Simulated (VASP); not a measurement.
Write the native input for VASP 6.6.1 that does the following.

```yaml
Task: single point
Functional: PBEsol
Potentials_or_basis: VASP PAW PBE potentials, release 64 (S, Pb_d)
Cutoff: 520 eV
k_mesh: 6 × 4 × 1
Occupations: fermi-dirac, width 0.05 eV
Spin: no spin polarisation
Dipole_correction: no
Further_INCAR_settings: LREAL = Auto; ALGO = Normal; EDIFF = 1e-06; NBANDS = 138
```

The structure of PbS lies in POSCAR:

```
PbS
1.0
    2.9500000000     -2.9500000000      0.0000000000
    0.0000000000      0.0000000000      5.9000000000
  -25.4173880000    -25.4173880000      0.0000000000
S Pb
12 12
Direct
    0.5002450000      0.9936860000      0.8162540000
    0.5002150000      0.0039720000      0.5844100000
    0.5001890000      0.9974490000      0.3509520000
    0.5002190000      0.0081940000      0.7001020000
    0.5002050000      0.9993050000      0.4681680000
    0.5001680000      0.0114600000      0.2315210000
    0.0001590000      0.5029610000      0.6493040000
    0.0002430000      0.4990970000      0.4156930000
    0.0002520000      0.5005260000      0.1839390000
    0.0002200000      0.4817270000      0.7687220000
    0.0001850000      0.5035190000      0.5319920000
    0.0002560000      0.4926120000      0.2999520000
    0.0002290000      0.9977460000      0.6467820000
    0.0002800000      0.0014380000      0.4135380000
    0.0001800000      0.0418920000      0.1813350000
    0.0002340000      0.9776620000      0.7656130000
    0.0002600000      0.0007140000      0.5299410000
    0.0002200000      0.0112850000      0.2974000000
    0.5002280000      0.4528270000      0.8190130000
    0.5002790000      0.4997700000      0.5866330000
    0.5002460000      0.5026880000      0.3532790000
    0.5002010000      0.4868230000      0.7027900000
    0.5003330000      0.5013440000      0.4701740000
    0.5002010000      0.5172210000      0.2344380000
```

These files were run (other wordings do the same):

INCAR

```
SYSTEM = PbS
ALGO     = Normal         ! electronic algorithm
EDIFF    = 1E-6           ! SCF threshold, eV
ENCUT    = 520            ! plane-wave cutoff, eV
GGA      = PS             ! functional
ISIF     = 2              ! what is computed and relaxed
ISMEAR   = -1             ! smearing method
KPAR     = 8            
LASPH    = .TRUE.         ! aspherical terms in the spheres
LCHARG   = .FALSE.        ! write CHGCAR
LREAL    = Auto         
LWAVE    = .FALSE.        ! write WAVECAR
NBANDS   = 138            ! bands
NELM     = 80             ! most SCF steps
PREC     = Accurate       ! precision mode
SIGMA    = 0.05           ! smearing width, eV
```

KPOINTS

```
k-points
0
G
  6 4 1
  0 0 0
```

Potentials or basis: VASP PAW PBE potentials, release 64 (S, Pb_d).

Run with:

```sh
$ cat potpaw_PBE.64/S/POTCAR potpaw_PBE.64/Pb_d/POTCAR > POTCAR
$ mpirun -np 8 vasp_std > vasp.out
```

Results of the run:

```
Largest force          : 0.032 eV/Å
Band gap on the k mesh : 0.51 eV
```

Caveat: there is no dipole correction, which matters where the two faces differ; the PAW data sets were made with another functional, which shifts forces and pressure a little; spin-orbit coupling is left out, which moves the levels of the heavy elements.

It took 13 min on 8 MPI ranks on AMD EPYC 7R43 64-Core Processor (Zen 3), with other jobs on the host, peak memory 1.4 GiB a rank.
